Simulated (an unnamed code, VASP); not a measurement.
Si: VASP beside the unnamed code

```
Si
1.0
     3.98541    0.00000    0.00000
    -1.99271    3.45147    0.00000
     0.00000    0.00000    6.27241
Si
4
Direct
  0.33333 0.66667 0.99771
  0.66667 0.33333 0.49771
  0.33333 0.66667 0.37729
  0.66667 0.33333 0.87729
```

Change from the starting cell: epitaxial_xy strain +4.0%.

Alike in both runs: task single point; functional HSE06; k mesh 6 × 6 × 4; no spin polarisation.

```csv
,VASP,unnamed code
version,VASP 6.6.1,unnamed code
potentials or method,"VASP PAW PBE potentials, release 64 (Si)","plane waves, PAW"
plane-wave cutoff (eV),520,420
occupations,"gaussian, width 0.01 eV",fixed
valence electrons in the cell,16,16
```

The unnamed code gave:

| Item | Value |
| --- | --- |
| gap on the k mesh at the Fermi level (eV) | 0.91 |
| pressure (GPa) | -5.8 |
| traceless stress, the component that is largest in VASP (GPa) | 5.33 |
| rms of the force components (eV/Å) | 0.012 |

**Question.** Which values does VASP return?

**Answer.** gap on the k mesh at the Fermi level (eV): 0.92; pressure (GPa): -6.1; traceless stress, the component that is largest in VASP (GPa): 5.34; rms of the force components (eV/Å): 0.009.

Atom by atom the forces differ by 0.003 eV/Å (rms over components). The unnamed code's warnings: stress exchange threshold loose, stress scf threshold loose.

Run times:

|  | VASP | unnamed code |
| --- | --- | --- |
| wall time | not given | 55 s |
| run on | 1 core | 2 threads |
| processor | virtual AMD Turin | AMD EPYC 7R13 (Zen 3) |
| GPUs | none | 1 NVIDIA H100 GPU |
| launch command | `mpirun -np 1 vasp_std > vasp.out` | not recorded |

Each run was timed once on a host shared with other jobs, which can slow it. A time includes anything else that the run computed. The unnamed code was a development build.
